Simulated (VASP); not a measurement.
# Al (P6_3/mmc) in VASP: a series of runs

Al is run at these levels: PBE+D3(BJ); tasks: single point.

Everything below comes from runs of VASP 6.6.1. Logs are shortened: lines on timing, memory, paths and dates and some standing lists are left out, and cuts for length are marked.

## (1) The cell of the first run

It takes space group P6_3/mmc (No. 194, hexagonal). Conventional cell: a = 2.814 Å, b = 2.814 Å, c = 11.237 Å, α = 90.00°, β = 90.00°, γ = 120.00°. Within 3.7 Å of Al (site symmetry -3m) lie 12 Al at 2.81 to 3.25 Å. Al (site symmetry -6m2) has 12 Al at 2.81 to 3.25 Å within 3.7 Å.

This isn't the form of Al at room conditions, which is fcc.

## (2) Single point, PBE+D3(BJ)

INCAR reads:

```
  PREC = Accurate
  ENCUT = 520
  EDIFF = 1E-6
  ISMEAR = 0
  SIGMA = 0.15
  LREAL = False
  LASPH = True
  NELM = 60
  ALGO = Normal
  ISIF = 2
  LWAVE = False
  LCHARG = True
  GGA = PE
  IVDW = 12
  LELF = True
  LVHAR = True
  NBANDS = 14
```

KPOINTS reads:

```
Automatic mesh
0
Gamma
  18 18 4
```

POSCAR reads:

```
Al
1.0
    2.8144222649      0.0000000000      0.0000000000
   -1.4072111325      2.4373611784      0.0000000000
    0.0000000000      0.0000000000     11.2371000000
Al
4
Direct
    0.0000000000      0.0000000000      0.0000000000
    0.3333333333      0.6666666667      0.2500000000
    0.0000000000      0.0000000000      0.5000000000
    0.6666666667      0.3333333333      0.7500000000
```

Potentials or basis: VASP PAW PBE potentials, release 64 (Al).

On the command line:

```sh
$ cat potpaw_PBE.64/Al/POTCAR > POTCAR
$ mpirun -np 1 vasp_std > vasp.out
```

OUTCAR:

```text
PREC = Accurate
   ENCUT = 520
   EDIFF = 1E-6
   ISMEAR = 0
   LREAL = False
   LASPH = True
   NELM = 60
   ISIF = 2
   GGA = PE
   IVDW = 12
 IVDW          = 12

 ion  position               nearest neighbor table
   1  0.000  0.000  0.000-   2 3.25   4 3.25   4 3.25   2 3.25   4 3.25   2 3.25
   2  0.333  0.667  0.250-   1 3.25   3 3.25   1 3.25   3 3.25   1 3.25   3 3.25
   3  0.000  0.000  0.500-   2 3.25   4 3.25   4 3.25   2 3.25   4 3.25   2 3.25
   4  0.667  0.333  0.750-   1 3.25   3 3.25   1 3.25   3 3.25   1 3.25   3 3.25

  LATTYP: Found a hexagonal cell.
 ALAT       =     2.8144222649
 C/A-ratio  =     3.9926844455

  Lattice vectors:

 A1 = (   2.8144222649,   0.0000000000,   0.0000000000)
 A2 = (  -1.4072111325,   2.4373611784,   0.0000000000)
 A3 = (   0.0000000000,   0.0000000000,  11.2371000000)

Analysis of symmetry for initial positions (statically):
=====================================================================
 Subroutine PRICEL returns:
 Original cell was already a primitive cell.

 Routine SETGRP: Setting up the symmetry group for a
 hexagonal supercell.

 Subroutine GETGRP returns: Found 24 space group operations
 (whereof 12 operations were pure point group operations)
 out of a pool of 24 trial point group operations.

The static configuration has the point symmetry D_3d.
 The point group associated with its full space group is D_6h.

Analysis of symmetry for dynamics (positions and initial velocities):
=====================================================================
 Subroutine PRICEL returns:
 Original cell was already a primitive cell.

 Routine SETGRP: Setting up the symmetry group for a
 hexagonal supercell.

 Subroutine GETGRP returns: Found 24 space group operations
 (whereof 12 operations were pure point group operations)
 out of a pool of 24 trial point group operations.

The dynamic configuration has the point symmetry D_3d.
 The point group associated with its full space group is D_6h.

 Subroutine INISYM returns: Found 24 space group operations
 (whereof 12 operations are pure point group operations),
 and found     1 'primitive' translations

----------------------------------------------------------------------------------------

                                     Primitive cell

  volume of cell :      77.0838

  direct lattice vectors                    reciprocal lattice vectors
     2.814422265  0.000000000  0.000000000     0.355312709  0.205139888  0.000000000
    -1.407211133  2.437361178  0.000000000     0.000000000  0.410279777  0.000000000
     0.000000000  0.000000000 11.237100000     0.000000000  0.000000000  0.088990932

  length of vectors
     2.814422265  2.814422265 11.237100000     0.410279777  0.410279777  0.088990932

  position of ions in fractional coordinates (direct lattice)
     0.000000000  0.000000000  0.000000000
     0.333333333  0.666666667  0.250000000
     0.000000000  0.000000000  0.500000000
     0.666666667  0.333333333  0.750000000

  ion indices of the primitive-cell ions
   primitive index   ion index
                 1           1
                 2           2
                 3           3
                 4           4

----------------------------------------------------------------------------------------

 KPOINTS: Automatic mesh

Automatic generation of k-mesh.
 Grid dimensions read from file:
 generate k-points for:   18   18    4

 Generating k-lattice:

  Cartesian coordinates                     Fractional coordinates (reciprocal lattice)
     0.019739595  0.011396660  0.000000000     0.055555556  0.000000000  0.000000000
     0.000000000  0.022793321  0.000000000     0.000000000  0.055555556  0.000000000
     0.000000000  0.000000000  0.022247733     0.000000000  0.000000000  0.250000000

  Length of vectors
     0.022793321  0.022793321  0.022247733

  Shift w.r.t. Gamma in fractional coordinates (k-lattice)
     0.000000000  0.000000000  0.000000000

 Subroutine IBZKPT returns following result:
 ===========================================

 Found    111 irreducible k-points:

 Following reciprocal coordinates:
            Coordinates               Weight
  0.000000  0.000000  0.000000      1.000000
  0.055556 -0.000000  0.000000      6.000000
  0.111111 -0.000000  0.000000      6.000000
  0.166667 -0.000000  0.000000      6.000000
  0.222222  0.000000  0.000000      6.000000
  0.277778  0.000000  0.000000      6.000000
[... 16 lines left out ...]
  0.333333  0.111111  0.000000     12.000000
  0.388889  0.111111  0.000000     12.000000
 [... further k-points ...]
   k-points           NKPTS =    111   k-points in BZ     NKDIM =    111   number of bands    NBANDS=     14
   number of dos      NEDOS =    301   number of ions     NIONS =      4
   total plane-waves  NPLWV =  48384
   dimension x,y,z NGX =    24 NGY =   24 NGZ =   84
   dimension x,y,z NGXF=    48 NGYF=   48 NGZF=  168
   ions per type =               4
   NGX,Y,Z   is equivalent  to a cutoff of  14.18, 14.18, 12.43 a.u.
   NGXF,Y,Z  is equivalent  to a cutoff of  28.35, 28.35, 24.85 a.u.
 SYSTEM =  unknown system
   PREC   = accura    normal or accurate (medium, high low for compatibility)
   ISTART =      0    job   : 0-new  1-cont  2-samecut
   ICHARG =      2    charge: 1-file 2-atom 10-const
   ISPIN  =      1    spin polarized calculation?
   LNONCOLLINEAR =      F non collinear calculations
   LSORBIT =      F    spin-orbit coupling
   LASPH  =      T    aspherical Exc in radial PAW
   ENCUT  =  520.0 eV  38.22 Ry    6.18 a.u.   5.23  5.23 20.89*2*pi/ulx,y,z
   NELM   =     60;   NELMIN=  2; NELMDL= -5     # of ELM steps
   EDIFF  = 0.1E-05   stopping-criterion for ELM
   LREAL  =      F    real-space projection
   EDIFFG = 0.1E-04   stopping-criterion for IOM
   NSW    =      0    number of steps for IOM
   IBRION =     -1    ionic relax: 0-MD 1-quasi-New 2-CG
   NFREE  =      0    steps in history (QN), initial steepest desc. (CG)
   ISIF   =      2    stress and relaxation
   ISYM   =      2    0-nonsym 1-usesym 2-fastsym
   POTIM  = 0.5000    time-step for ionic-motion
   TEBEG  =    0.0;   TEEND  =   0.0 temperature during run
   PSTRESS=    0.0 pullay stress
   NELECT =      12.0000    total number of electrons
   NUPDOWN=      -1.0000    fix difference up-down
   EMIN   =  10.00;   EMAX   =-10.00  energy-range for DOS
   EFERMI =   0.00;   METHOD = LEGACY
   ISMEAR =     0;   SIGMA  =   0.15  broadening in eV -4-tet -1-fermi 0-gaus
   EFERMI_NEDOS =   21; number of points for ismear=-14 and -15
   IALGO  =     38    algorithm
   IMIX   =      4    mixing-type and parameters
     AMIX     =   0.40;   BMIX     =  1.00
     AMIX_MAG =   1.60;   BMIX_MAG =  1.00
  volume/ion in A,a.u.               =      19.27       130.05
  Fermi-wavevector in a.u.,A,eV,Ry     =   0.880672  1.664228 10.552446  0.775583
  Thomas-Fermi vector in A             =   2.001064
   LORBIT       =      0    0 simple, 1 ext, 2 COOP (PROOUT), +10 PAW based schemes
   GGA     = PE    functional components
   LHFCALC =     F    Hartree Fock is set to
   AEXX    =    0.0000 exact exchange contribution
   IVDW    =    12    specifies the selected vdW correction
   LEPSILON=     F    determine dielectric tensor
   LRPA    =     F    only Hartree local field effects (RPA)
 non-spin polarized calculation
 Gauss-broadening in eV      SIGMA  =   0.15
  energy-cutoff  :      520.00
  volume of cell :       77.08
 maximum number of plane-waves:      2100
 NGX is ok and might be reduce to    24

 number of electron      12.0000000 magnetization

 Free energy of the ion-electron system (eV)
  ---------------------------------------------------
  ext. energy  EPLUGINS =         0.00000000
  ---------------------------------------------------
  free energy    TOTEN  =       -14.44466347 eV

  energy without entropy =      -14.41927274  energy(sigma->0) =      -14.43196811

 E-fermi :   6.3925     XC(G=0):  -9.6188

 val. band max:        6.3866329029   @ k =   0.3333   0.2222   0.2500
 cond. band min:       6.4046235416   @ k =   0.4444   0.0556   0.2500
 fundamental gap:      0.0179906387
 Fermi energy:         6.3924518457

 k-point     1 :       0.0000    0.0000    0.0000
  band No.  band energies     occupation
      1      -3.6881      2.00000
      2      -2.5559      2.00000
      3      -2.5444      2.00000
      4       0.1310      2.00000
      5       1.8238      2.00000
      6       6.6426      0.01837
      7       6.6466      0.01658
      8      13.7132      0.00000
      9      14.3743      0.00000
     10      18.8619      0.00000
     11      18.8619      0.00000
     12      18.9097      0.00000
     13      18.9097      0.00000
     14      19.5842      0.00000

 k-point     2 :       0.0556   -0.0000    0.0000
  band No.  band energies     occupation
      1      -3.6112      2.00000
      2      -2.4794      2.00000
      3      -2.4679      2.00000
      4       0.2072      2.00000
      5       1.8970      2.00000
      6       6.7135      0.00247
      7       6.7176      0.00217
      8      13.7756      0.00000
      9      14.4032      0.00000
     10      17.1195      0.00000
     11      17.7764      0.00000
     12      18.0190      0.00000
     13      18.0639      0.00000
     14      18.6787      0.00000
[... 343 lines left out ...]
      1       0.2578      2.00000
      2       1.3610      2.00000
      3       1.3715      2.00000
      4       3.9208      2.00000
      5       5.5914      2.00000
      6       5.6546      2.00000
      7       6.6860      0.00564
      8       6.7235      0.00180
      9       9.0835      0.00000
     10      10.1970      0.00000
     11      10.2142      0.00000
     12      10.9468      0.00000
     13      11.1734      0.00000
     14      11.9163      0.00000

 k-point    24 :       0.3889    0.1111    0.0000
  band No.  band energies     occupation
      1       1.3736      2.00000
      2       2.4584      2.00000
      3       2.4671      2.00000
      4       3.9437      2.00000
      5       4.9149      2.00000
      6       5.1332      2.00000
      7       5.4903      2.00000
      8       6.7429      0.00095
      9       7.7033      0.00000
     10       9.3503      0.00000
     11      10.5121      0.00000
     12      11.1035      0.00000
     13      11.5101      0.00000
     14      11.7565      0.00000

 [... further k-points ...]

------------------------ aborting loop because EDIFF is reached ----------------------------------------

 Edisp (eV)   -1.15020

 E8    (eV) :    -0.5149

  FORCE on cell =-STRESS in cart. coord.  units (eV):
  Direction    XX          YY          ZZ          XY          YZ          ZX
  --------------------------------------------------------------------------------------
  -------------------------------------------------------------------------------------
  Total      -2.79849    -2.79849    -6.10765     0.00000    -0.00000    -0.00000
  in kB     -58.16622   -58.16622  -126.94662     0.00000    -0.00000    -0.00000
  external pressure =      -81.09 kB  Pullay stress =        0.00 kB

 VOLUME and BASIS-vectors are now :
 -----------------------------------------------------------------------------
  energy-cutoff  :      520.00
  volume of cell :       77.08
      direct lattice vectors                 reciprocal lattice vectors
     2.814422265  0.000000000  0.000000000     0.355312709  0.205139888  0.000000000
    -1.407211133  2.437361178  0.000000000     0.000000000  0.410279777  0.000000000
     0.000000000  0.000000000 11.237100000     0.000000000  0.000000000  0.088990932

 POSITION                                       TOTAL-FORCE (eV/Angst)
 -----------------------------------------------------------------------------------
      0.00000      0.00000      0.00000         0.000000      0.000000      0.000000
     -0.00000      1.62491      2.80927        -0.000000     -0.000000      0.000000
      0.00000      0.00000      5.61855         0.000000      0.000000      0.000000
      1.40721      0.81245      8.42783         0.000000      0.000000     -0.000000
 -----------------------------------------------------------------------------------
    total drift:                               -0.000000      0.000000      0.000000

  FREE ENERGIE OF THE ION-ELECTRON SYSTEM (eV)
  ---------------------------------------------------
  free  energy   TOTEN  =       -15.5948646998 eV

  energy  without entropy=      -15.5694739669  energy(sigma->0) =      -15.58216933
```

Wall time 97 s (1 thread of Intel Xeon Platinum 8259CL at 2.50GHz (Skylake/Cascade Lake), shared host); peak memory 0.25 GiB.

What came out:

- Free energy: -15.5949 eV
- Pressure: -8.1 GPa
- Band gap on the k mesh: zero (bands 6 and 7 overlap by 3.29 eV)
- Dispersion energy per atom: -0.288 eV

Caveat: the stress differs along the axes, from -13 to -6 GPa.

(Continued in part 2 of 2.)

The gap in the log of VASP goes by the Fermi energy; the results here count the filled bands.